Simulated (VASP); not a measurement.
A run of VASP 6.6.1:

File INCAR:

```
  ALGO = Normal
  EDIFF = 1E-6
  EDIFFG = -0.04
  ENCUT = 600
  GGA = PE
  IBRION = 2
  ISIF = 3
  ISMEAR = 0
  LASPH = T
  LCHARG = F
  LREAL = F
  LWAVE = F
  NELM = 100
  NSW = 90
  PREC = Accurate
  SIGMA = 0.1
```

File KPOINTS:

```
k-points
0
Gamma
  3 3 3
```

Contents of POSCAR:

```
Ba2F3
1.0
    3.2586475241      1.8813810252      5.9312278468
   -3.2586475241      1.8813810252      5.9312278468
    0.0000000000     -3.7627620505      5.9312278468
Ba F
4 6
Direct
    0.8521800000      0.8521800000      0.8521800000
    0.6478200000      0.6478200000      0.6478200000
    0.1478200000      0.1478200000      0.1478200000
    0.3521800000      0.3521800000      0.3521800000
    0.0562500000      0.4437500000      0.7500000000
    0.7500000000      0.0562500000      0.4437500000
    0.4437500000      0.7500000000      0.0562500000
    0.9437500000      0.5562500000      0.2500000000
    0.2500000000      0.9437500000      0.5562500000
    0.5562500000      0.2500000000      0.9437500000
```

Potentials or basis: VASP PAW PBE potentials, release 64 (Ba_sv, F).

Run with:

```console
$ cat potpaw_PBE.64/Ba_sv/POTCAR potpaw_PBE.64/F/POTCAR > POTCAR
$ mpirun -np 1 vasp_std > vasp.out
```

Hardware: 1 thread of AMD EPYC 7R43 64-Core Processor (Zen 3), with other jobs on the host.

Problem. How long does it take, and how much memory?

Solution. Run time: 20 min on 1 thread of AMD EPYC 7R43 64-Core Processor (Zen 3), with other jobs on the host, peak memory 0.44 GiB. Counts: scf iterations 104, k points 6, ion steps 11.
